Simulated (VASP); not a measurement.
A run of VASP 6.6.1 is set up as follows.

Contents of INCAR:

```
  PREC = Accurate
  ENCUT = 520
  EDIFF = 1E-7
  ISMEAR = 0
  SIGMA = 0.1
  LREAL = False
  LASPH = True
  NELM = 60
  ALGO = Fast
  ISIF = 2
  LWAVE = False
  LCHARG = False
  GGA = PS
  NBANDS = 16
```

KPOINTS

```
Automatic mesh
0
Gamma
  10 10 6
```

File POSCAR:

```
K
1.0
    2.4459344869     -3.9970557955      0.0135190189
    2.4459344869      3.9970557955     -0.0135190189
    0.0000000000     -0.0260914054      7.7261025858
K
2
Direct
    0.8308882443      0.1691117557      0.2659789188
    0.1691117557      0.8308882443      0.7340210812
```

Potentials or basis: VASP PAW PBE potentials, release 64 (K_sv).

The run is started by

```bash
$ cat potpaw_PBE.64/K_sv/POTCAR > POTCAR
$ mpirun -np 1 vasp_std > vasp.out
```

Task: What does it give for the band gap on the k mesh?

Result: Zero (bands 9 and 10 overlap by 2.24 eV).

Task: Predict the largest force.

Result: 0.094 eV/Å.

Forces on the atoms (eV/Å):
```
K    0.000  0.011 -0.093
K    0.000 -0.011  0.093
```

Caveat: the cell differs from its parent crystal (strained and its atoms moved); the PAW data sets were made with another functional, which shifts forces and pressure a little.

The PBEsol single point behind this (2 atoms in its input) needed 12 min (wall time) on one MPI rank of Intel Xeon 8259CL. The host was shared with other jobs, which can slow a run.
